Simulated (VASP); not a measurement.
# Si16HC16 (a cell with a defect) in VASP: further runs

Si16HC16 (a cell with a defect) is run at these levels: PBE; tasks: single point.

Program: VASP 6.6.1. These are calculated values, not measurements. Logs are shortened: lines on timing, memory, paths and dates and some standing lists are left out, and cuts for length are marked.

### 1 The cell of the first run

The cell holds a defect, 33 atoms: a = 6.188 Å, b = 6.188 Å, c = 10.129 Å, α = 90.00°, β = 90.00°, γ = 120.00°.

### 2 Single point, PBE

File INCAR:

```
PREC = Accurate
ENCUT = 520
EDIFF = 1E-6
ISMEAR = -1
SIGMA = 0.01
LREAL = Auto
LASPH = True
NELM = 120
ALGO = Normal
ISIF = 2
LWAVE = False
LCHARG = False
GGA = PE
NELECT = 128.0
NBANDS = 86
GGA_COMPAT = False
```

File KPOINTS:

```
regular mesh
0
Gamma
  1 1 1
```

File POSCAR:

```
Si16HC16
1.0
    6.1882622200      0.0000000600      0.0000000000
   -3.0941311600      5.3591922600      0.0000000000
    0.0000000000      0.0000000000     10.1293014700
Si C H
16 16 1
Direct
    0.3251190876      0.1692973374      0.9334402800
    0.1663212910      0.3326926715      0.4376295851
   -0.0009904563     -0.0019870532      0.6868010613
   -0.0018093306     -0.0036609994      0.1883621497
    0.2935907525      0.5873353352      0.9194049587
    0.1667599804      0.8342165709      0.4389953259
   -0.0046863618      0.4977916206      0.6847403072
    0.0024878447      0.5032118403      0.1907669552
    0.8442717496      0.1692197080      0.9334067140
    0.6670846644      0.3342572673      0.4397963683
    0.4995643644     -0.0008098291      0.6859631951
    0.5023560095      0.0046370738      0.1966745689
    0.8347553843      0.6695893291      0.9357951314
    0.6674539456      0.8342119004      0.4390079625
    0.5023965815      0.4977946005      0.6847523514
    0.5006850501      0.5032286283      0.1907593535
    0.3343369681      0.1638578982      0.7470949524
    0.1655331710      0.3311232186      0.2465659658
    0.0005359628      0.0010522108      0.4990932509
   -0.0035270078     -0.0071949275     -0.0010696690
    0.3324579911      0.6650203626      0.7430373182
    0.1693841750      0.8353979056      0.2500031229
    0.0000689446      0.5001124927      0.4979267341
   -0.0011465230      0.5115623525      0.0031718870
    0.8295135605      0.1638412857      0.7470573388
    0.6717037588      0.3434860834      0.2517441116
    0.5001020756      0.0002142058      0.4979088652
    0.5334163976      0.0666350358      0.0147083193
    0.8330477624      0.6661705303      0.7474086957
    0.6660681939      0.8353833456      0.2500176352
    0.4999815638      0.5001158458      0.4979326575
    0.5125557797      0.5116433291      0.0031678394
    0.1577135573      0.3155447516      0.8700246533
```

Potentials or basis: VASP PAW PBE potentials, release 64 (Si, C, H).

On the command line:

```sh
$ cat potpaw_PBE.64/Si/POTCAR potpaw_PBE.64/C/POTCAR potpaw_PBE.64/H/POTCAR > POTCAR
$ mpirun -np 1 vasp_gam > vasp.out
```

OUTCAR:

```text
PREC = Accurate
   ENCUT = 520
   EDIFF = 1E-6
   ISMEAR = -1
   LREAL = Auto
   LASPH = True
   NELM = 120
   ISIF = 2
   GGA = PE
   NELECT = 128.0

 ion  position               nearest neighbor table
   1  0.325  0.169  0.933-  33 1.80  20 1.88  28 1.89  17 1.89  32 1.97   5 2.69   9 2.98   3 3.05
                            13 3.06  15 3.07  11 3.11   4 3.12  13 3.13
   2  0.166  0.333  0.438-  19 1.88  31 1.89  23 1.89  18 1.94   8 3.08  16 3.08   7 3.08  15 3.08
                            14 3.09   6 3.09  10 3.09  10 3.09   3 3.10   6 3.10   4 3.10  14 3.10
   3  0.999  0.998  0.687-  29 1.88  25 1.90  17 1.90  19 1.90   9 3.05   1 3.05  14 3.08   6 3.08
                            13 3.08   7 3.08  15 3.08  11 3.09  11 3.09   2 3.10  15 3.10   7 3.10
   4  0.998  0.996  0.188-  30 1.89  22 1.89  18 1.89  20 1.92   8 3.07  16 3.07  12 3.10  12 3.10
                             6 3.10  14 3.10  13 3.10   2 3.10   9 3.12   1 3.12  16 3.12   8 3.12
   5  0.294  0.587  0.919-  33 1.54  21 1.83  32 1.85  24 1.85   9 2.69   1 2.69   7 2.89  15 2.89
                            13 3.13  13 3.13
   6  0.167  0.834  0.439-  27 1.88  19 1.89  23 1.89  22 1.91  12 3.04  11 3.07   7 3.07   3 3.08
                             8 3.08   2 3.09  14 3.09  10 3.09  10 3.10   4 3.10  14 3.10   2 3.10
   7  0.995  0.498  0.685-  29 1.88  23 1.89  25 1.90  21 1.90   5 2.89  10 3.04  15 3.05   6 3.07
                             9 3.07  11 3.08   2 3.08   3 3.08   3 3.10  13 3.10  11 3.11  15 3.14
   8  0.002  0.503  0.191-  26 1.88  22 1.88  18 1.88  24 1.90   4 3.07   2 3.08   6 3.08  16 3.08
                            12 3.09  10 3.10  12 3.10  16 3.11   4 3.12  13 3.14
   9  0.844  0.169  0.933-  33 1.80  20 1.88  28 1.89  25 1.89  24 1.97   5 2.69   1 2.98   3 3.05
                            13 3.06   7 3.07  11 3.11   4 3.12  13 3.13
  10  0.667  0.334  0.440-  31 1.88  23 1.88  27 1.88  26 1.91  12 3.03   7 3.04  15 3.04  11 3.07
                            14 3.09   6 3.09   2 3.09   2 3.09   6 3.10  14 3.10  16 3.10   8 3.10
  11  0.500  0.999  0.686-  17 1.87  25 1.87  21 1.88  27 1.90   6 3.07  14 3.07  10 3.07   7 3.08
                            15 3.08   3 3.09   3 3.09  15 3.11   7 3.11   1 3.11   9 3.11
  12  0.502  0.005  0.197-  22 1.86  30 1.86  28 1.87  26 1.90  10 3.03  14 3.04   6 3.04   8 3.09
                            16 3.09   4 3.10   4 3.10  16 3.10   8 3.10
  13  0.835  0.670  0.936-  20 1.85  24 1.86  32 1.86  29 1.91   9 3.06   1 3.06   3 3.08   4 3.10
                            15 3.10   7 3.10   1 3.13   9 3.13   5 3.13   5 3.13  16 3.14   8 3.14
  14  0.667  0.834  0.439-  27 1.88  19 1.89  31 1.89  30 1.91  12 3.04  11 3.07  15 3.07   3 3.08
                            16 3.08   2 3.09   6 3.09  10 3.09  10 3.10   4 3.10   6 3.10   2 3.10
  15  0.502  0.498  0.685-  29 1.88  31 1.89  17 1.90  21 1.90   5 2.89  10 3.04   7 3.05  14 3.07
                             1 3.07  11 3.08   2 3.08   3 3.08   3 3.10  13 3.10  11 3.11   7 3.14
  16  0.501  0.503  0.191-  26 1.88  30 1.88  18 1.88  32 1.90   4 3.07   2 3.08  14 3.08   8 3.08
                            12 3.09  10 3.10  12 3.10   8 3.11   4 3.12  13 3.14
  17  0.334  0.164  0.747-  11 1.87   1 1.89  15 1.90   3 1.90
  18  0.166  0.331  0.247-   8 1.88  16 1.88   4 1.89   2 1.94
  19  0.001  0.001  0.499-   2 1.88   6 1.89  14 1.89   3 1.90
  20  0.996  0.993  0.999-  13 1.85   9 1.88   1 1.88   4 1.92
  21  0.332  0.665  0.743-   5 1.83  11 1.88   7 1.90  15 1.90
  22  0.169  0.835  0.250-  12 1.86   8 1.88   4 1.89   6 1.91
  23  0.000  0.500  0.498-  10 1.88   6 1.89   2 1.89   7 1.89
  24  0.999  0.512  0.003-   5 1.85  13 1.86   8 1.90   9 1.97
  25  0.830  0.164  0.747-  11 1.87   9 1.89   7 1.90   3 1.90
  26  0.672  0.343  0.252-  16 1.88   8 1.88  12 1.90  10 1.91
  27  0.500  0.000  0.498-   6 1.88  14 1.88  10 1.88  11 1.90
  28  0.533  0.067  0.015-  12 1.87   9 1.89   1 1.89
  29  0.833  0.666  0.747-   3 1.88  15 1.88   7 1.88  13 1.91
  30  0.666  0.835  0.250-  12 1.86  16 1.88   4 1.89  14 1.91
  31  0.500  0.500  0.498-  10 1.88  14 1.89   2 1.89  15 1.89
  32  0.513  0.512  0.003-   5 1.85  13 1.86  16 1.90   1 1.97
  33  0.158  0.316  0.870-   5 1.54   9 1.80   1 1.80

  LATTYP: Found a hexagonal cell.
 ALAT       =     6.1882622200
 C/A-ratio  =     1.6368571838

  Lattice vectors:

 A1 = (   6.1882622200,   0.0000000600,   0.0000000000)
 A2 = (  -3.0941311600,   5.3591922600,   0.0000000000)
 A3 = (   0.0000000000,   0.0000000000,  10.1293014700)

Analysis of symmetry for initial positions (statically):
=====================================================================
 Subroutine PRICEL returns:
 Original cell was already a primitive cell.

 Routine SETGRP: Setting up the symmetry group for a
 hexagonal supercell.

 Subroutine GETGRP returns: Found  1 space group operations
[... 109 lines left out ...]

 KPOINTS: regular mesh

Automatic generation of k-mesh.
 Grid dimensions read from file:
 generate k-points for:    1    1    1

 Generating k-lattice:

  Cartesian coordinates                     Fractional coordinates (reciprocal lattice)
     0.161596254  0.093297643  0.000000000     1.000000000  0.000000000  0.000000000
    -0.000000002  0.186595283  0.000000000     0.000000000  1.000000000  0.000000000
     0.000000000  0.000000000  0.098723491     0.000000000  0.000000000  1.000000000

  Length of vectors
     0.186595283  0.186595283  0.098723491

  Shift w.r.t. Gamma in fractional coordinates (k-lattice)
     0.000000000  0.000000000  0.000000000

 Subroutine IBZKPT returns following result:
 ===========================================

 Found      1 irreducible k-points:

 Following reciprocal coordinates:
            Coordinates               Weight
  0.000000  0.000000  0.000000      1.000000
   k-points           NKPTS =      1   k-points in BZ     NKDIM =      1   number of bands    NBANDS=     86
   number of dos      NEDOS =    301   number of ions     NIONS =     33
   total plane-waves  NPLWV = 184320
   dimension x,y,z NGX =    48 NGY =   48 NGZ =   80
   dimension x,y,z NGXF=    96 NGYF=   96 NGZF=  160
   ions per type =              16  16   1
   NGX,Y,Z   is equivalent  to a cutoff of  12.90, 12.90, 13.13 a.u.
   NGXF,Y,Z  is equivalent  to a cutoff of  25.79, 25.79, 26.26 a.u.
 SYSTEM =  unknown system
   PREC   = accura    normal or accurate (medium, high low for compatibility)
   ISTART =      0    job   : 0-new  1-cont  2-samecut
   ICHARG =      2    charge: 1-file 2-atom 10-const
   ISPIN  =      1    spin polarized calculation?
   LNONCOLLINEAR =      F non collinear calculations
   LSORBIT =      F    spin-orbit coupling
   LASPH  =      T    aspherical Exc in radial PAW
   ENCUT  =  520.0 eV  38.22 Ry    6.18 a.u.  11.51 11.51 18.83*2*pi/ulx,y,z
   NELM   =    120;   NELMIN=  2; NELMDL= -5     # of ELM steps
   EDIFF  = 0.1E-05   stopping-criterion for ELM
   LREAL  =      T    real-space projection
   EDIFFG = 0.1E-04   stopping-criterion for IOM
   NSW    =      0    number of steps for IOM
   IBRION =     -1    ionic relax: 0-MD 1-quasi-New 2-CG
   NFREE  =      0    steps in history (QN), initial steepest desc. (CG)
   ISIF   =      2    stress and relaxation
   ISYM   =      2    0-nonsym 1-usesym 2-fastsym
   POTIM  = 0.5000    time-step for ionic-motion
   TEBEG  =    0.0;   TEEND  =   0.0 temperature during run
   PSTRESS=    0.0 pullay stress
   NELECT =     128.0000    total number of electrons
   NUPDOWN=      -1.0000    fix difference up-down
   EMIN   =  10.00;   EMAX   =-10.00  energy-range for DOS
   EFERMI =   0.00;   METHOD = LEGACY
   ISMEAR =    -1;   SIGMA  =   0.01  broadening in eV -4-tet -1-fermi 0-gaus
   EFERMI_NEDOS =   21; number of points for ismear=-14 and -15
   IALGO  =     38    algorithm
   IMIX   =      4    mixing-type and parameters
     AMIX     =   0.40;   BMIX     =  1.00
     AMIX_MAG =   1.60;   BMIX_MAG =  1.00
  volume/ion in A,a.u.               =      10.18        68.70
  Fermi-wavevector in a.u.,A,eV,Ry     =   1.186849  2.242820 19.165325  1.408612
  Thomas-Fermi vector in A             =   2.323013
   LORBIT       =      0    0 simple, 1 ext, 2 COOP (PROOUT), +10 PAW based schemes
   GGA     = PE    functional components
   LHFCALC =     F    Hartree Fock is set to
   AEXX    =    0.0000 exact exchange contribution
   IVDW    =     0    specifies the selected vdW correction
   LEPSILON=     F    determine dielectric tensor
   LRPA    =     F    only Hartree local field effects (RPA)
 non-spin polarized calculation
  energy-cutoff  :      520.00
  volume of cell :      335.93
 maximum number of plane-waves:      4519
 NGX is ok and might be reduce to    48

 number of electron     128.0000001 magnetization

 Free energy of the ion-electron system (eV)
  ---------------------------------------------------
  ext. energy  EPLUGINS =         0.00000000
  ---------------------------------------------------
  free energy    TOTEN  =      -230.91581130 eV

  energy without entropy =     -230.91581130  energy(sigma->0) =     -230.91581130

 E-fermi :   8.4518     XC(G=0): -11.2152

 val. band max:        8.1676107658   @ k =   0.0000   0.0000   0.0000
 cond. band min:       8.7405562458   @ k =   0.0000   0.0000   0.0000
 fundamental gap:      0.5729454800
 Fermi energy:         8.4517661586

 k-point     1 :       0.0000    0.0000    0.0000
  band No.  band energies     occupation
      1      -7.3584      2.00000
      2      -6.2433      2.00000
      3      -6.0259      2.00000
      4      -3.9576      2.00000
      5      -3.9483      2.00000
      6      -3.8237      2.00000
[... 68 lines left out ...]
     75      12.7471      0.00000
     76      12.7675      0.00000
 [bands above 76 left out]

------------------------ aborting loop because EDIFF is reached ----------------------------------------

  FORCE on cell =-STRESS in cart. coord.  units (eV):
  Direction    XX          YY          ZZ          XY          YZ          ZX
  --------------------------------------------------------------------------------------
  -------------------------------------------------------------------------------------
  Total       14.8841138     10.4167955    -16.1412822     -0.0147345      0.9545371      0.0010317
  in kB       70.9881764     49.6817831    -76.9841056     -0.0702747      4.5525618      0.0049207
  external PRESSURE =      14.5619513 kB  Pullay stress =       0.0000000 kB

 VOLUME and BASIS-vectors are now :
 -----------------------------------------------------------------------------
  energy-cutoff  :      520.00
  volume of cell :      335.93
      direct lattice vectors                 reciprocal lattice vectors
     6.188262220  0.000000060  0.000000000     0.161596254  0.093297643  0.000000000
    -3.094131160  5.359192260  0.000000000    -0.000000002  0.186595283  0.000000000
     0.000000000  0.000000000 10.129301470     0.000000000  0.000000000  0.098723491

 POSITION                                       TOTAL-FORCE (eV/Angst)
 -----------------------------------------------------------------------------------
      1.48809      0.90730      9.45510        -0.004741     -0.002217      0.002996
     -0.00016      1.78296      4.43288        -0.000508      0.004032      0.003471
      3.09415      5.34854      6.95681        -0.000963      0.005623      0.007992
      3.09426      5.33957      1.90798        -0.000582     -0.004423     -0.006584
     -0.00048      3.14764      9.31293        -0.000445     -0.022337     -0.003376
     -1.54922      4.47073      4.44672         0.003630     -0.003744     -0.000528
[... 25 lines left out ...]
      1.58874      2.74199      0.03209         0.007202      0.004508     -0.009936
     -0.00036      1.69106      8.81274         0.001288      0.005905     -0.000699
 -----------------------------------------------------------------------------------
    total drift:                                0.006299     -0.002613      0.039949

  FREE ENERGIE OF THE ION-ELECTRON SYSTEM (eV)
  ---------------------------------------------------
  free  energy   TOTEN  =      -230.9158112971 eV

  energy  without entropy=     -230.9158112971  energy(sigma->0) =     -230.91581130
```

Run time: 43 s. Hardware: 1 thread of Intel Xeon 8481C, shared host; peak memory 0.4 GiB.

What came out:

| Property | Result |
| --- | --- |
| Free energy | -230.9158 eV |
| Largest force | 0.023 eV/Å |

Forces in eV/Å, atoms in the order of the input:
```
Si  -0.005 -0.002  0.003
Si  -0.001  0.004  0.003
Si  -0.001  0.006  0.008
Si  -0.001 -0.004 -0.007
Si   0.000 -0.022 -0.003
Si   0.004 -0.004 -0.001
Si   0.001 -0.002  0.003
Si  -0.006 -0.003 -0.002
Si   0.002  0.001  0.002
Si   0.001 -0.003 -0.004
Si   0.002  0.004  0.005
Si   0.000 -0.002 -0.007
Si  -0.002 -0.002  0.005
Si  -0.004 -0.003 -0.001
Si   0.000 -0.001  0.003
Si   0.004 -0.003 -0.001
C   -0.002  0.006 -0.001
C    0.001  0.005  0.005
C   -0.001 -0.007 -0.010
C   -0.001  0.014  0.003
C    0.001  0.004 -0.017
C   -0.004 -0.001 -0.002
C   -0.004  0.000  0.011
C   -0.001  0.005 -0.009
C   -0.001  0.005  0.002
C    0.003 -0.002 -0.008
C   -0.001  0.000  0.015
C   -0.003 -0.004 -0.004
C    0.000  0.001  0.010
C    0.003 -0.001 -0.002
C    0.005 -0.001  0.012
C    0.007  0.005 -0.010
H    0.001  0.006 -0.001
```

Levels at points of the mesh, in eV from the Fermi level:
```tsv
k point	band 61	band 62	band 63	band 64	band 65	band 66	band 67	band 68
(0.00, 0.00, 0.00)	-0.86	-0.46	-0.28	-0.28	0.29	1.86	1.88	2.07
```

Caveat: the k points lie up to 1.17 Å⁻¹ apart, too coarse for converged energies, forces and pressures; the cell carries a net charge on a neutralising background, which shifts energy and pressure; the cell is charged against a uniform background, so pressure and absolute levels hang on convention.

### 3 Single point, PBE

File INCAR:

```
PREC     = Accurate       # precision mode
ENCUT    = 520            # plane-wave cutoff, eV
EDIFF    = 1E-6           # SCF threshold, eV
ISMEAR   = -1             # smearing method
SIGMA    = 0.01           # smearing width, eV
LREAL    = Auto         
LASPH    = T              # aspherical terms in the spheres
NELM     = 120            # most SCF steps
ALGO     = Normal         # electronic algorithm
ISIF     = 2              # what is computed and relaxed
LWAVE    = F              # write WAVECAR
LCHARG   = T              # write CHGCAR
GGA      = PE             # functional
LELF     = T              # ELF
LVHAR    = T            
NBANDS   = 86             # bands
NELECT   = 130.0        
GGA_COMPAT= F
```

KPOINTS is that of step 2.

File POSCAR:

```
Si16HC16
1.0
    6.1882622200      0.0000000600      0.0000000000
   -3.0941311600      5.3591922600      0.0000000000
    0.0000000000      0.0000000000     10.1293014700
Si C H
16 16 1
Direct
    0.3294807458      0.1626648080      0.9428180244
    0.1644225096      0.3354966388      0.4374200939
    0.0039354516      0.0043135231      0.6890213526
   -0.0008050586      0.0019023389      0.1868101177
    0.3373883737      0.6639287801      0.9367310301
    0.1660995396      0.8358377107      0.4386238294
   -0.0000630811      0.5039384424      0.6840072853
   -0.0010551818      0.5015722276      0.1879773255
    0.8310404072      0.1657350412      0.9362856884
    0.6673242950      0.3355729507      0.4374006454
    0.4966470765      0.0044902233      0.6890004232
    0.4991288085      0.0019840621      0.1868059713
    0.8225920383      0.6637877087      0.9367203679
    0.6667749374      0.8372541499      0.4386884933
    0.5025799943      0.5093051037      0.6894208866
    0.4953331638      0.4943961406      0.1927571221
    0.3372152497      0.1782983206      0.7516166858
    0.1626965590      0.3332033828      0.2503404610
    0.0009320425      0.0034574240      0.4998915290
   -0.0067807767     -0.0028700220     -0.0020790180
    0.3249073194      0.6714720812      0.7436889920
    0.1661265087      0.8358072957      0.2482983656
   -0.0012964631      0.5012040751      0.4953022689
   -0.0010102429      0.5017642342     -0.0009979958
    0.8326272578      0.1689442935      0.7465695460
    0.6668454269      0.3333153344      0.2503407572
    0.4989377458      0.0035801981      0.4998637877
    0.5003025913     -0.0027437027     -0.0020740818
    0.8421467496      0.6711916227      0.7437579010
    0.6648156568      0.8332712736      0.2495260910
    0.4997460882      0.5033780912      0.4986101969
    0.4888680821      0.4815923455      0.0101928055
    0.5824781140      0.6697632387      0.8523104012
```

Potentials or basis: VASP PAW PBE potentials, release 64 (Si, C, H).

On the command line:

```sh
$ cat potpaw_PBE.64/Si/POTCAR potpaw_PBE.64/C/POTCAR potpaw_PBE.64/H/POTCAR > POTCAR
$ mpirun -np 1 vasp_gam > vasp.out
```

Run time: 43 s. Hardware: 1 thread of Intel Xeon 8481C, shared host; peak memory 0.4 GiB.

It converged, with:

| Quantity | Value |
| --- | --- |
| Free energy | -212.3841 eV |
| Largest force | 1.752 eV/Å |

Forces on the atoms (eV/Å):
```
Si  -0.004 -0.097  0.104
Si   0.002 -0.034 -0.038
Si  -0.027  0.024  0.038
Si   0.004 -0.047 -0.048
Si   0.085 -0.096 -0.021
Si  -0.001 -0.044 -0.063
Si   0.000 -0.108 -0.064
Si  -0.001 -0.049 -0.018
Si   0.002 -0.078  0.012
Si  -0.003 -0.034 -0.036
Si   0.021  0.022  0.038
Si  -0.007 -0.048 -0.046
Si  -0.091 -0.095 -0.017
Si   0.000 -0.048 -0.010
Si  -0.002  0.032 -0.024
Si  -0.001 -0.121 -0.022
C   -0.006  0.127  0.098
C   -0.007 -0.059  0.000
C    0.012 -0.030  0.023
C   -0.033 -0.089 -0.041
C   -0.043 -0.057 -0.055
C    0.002 -0.049 -0.018
C    0.002 -0.054 -0.055
C    0.004 -0.051 -0.024
C   -0.001 -0.039  0.010
C    0.011 -0.061 -0.004
C   -0.014 -0.033  0.022
C    0.030 -0.091 -0.040
C    0.049 -0.048 -0.059
C    0.004 -0.080 -0.019
C    0.004 -0.040 -0.001
C   -0.005 -0.251  0.072
H    0.016  1.725  0.303
```

Levels at points of the mesh, in eV from the Fermi level:
```
           k point  band 61  band 62  band 63  band 64  band 65  band 66  band 67  band 68  band 69  band 70
(0.00, 0.00, 0.00)    -1.26    -0.72    -0.65    -0.64    -0.27     1.24     1.30     1.35     1.50     1.51
```

Caveat: the k points lie up to 1.17 Å⁻¹ apart, too coarse for converged energies, forces and pressures; the cell carries a net charge on a neutralising background, which shifts energy and pressure; the cell is charged against a uniform background, so pressure and absolute levels hang on convention.

(Part 1 of 2 ends here.)
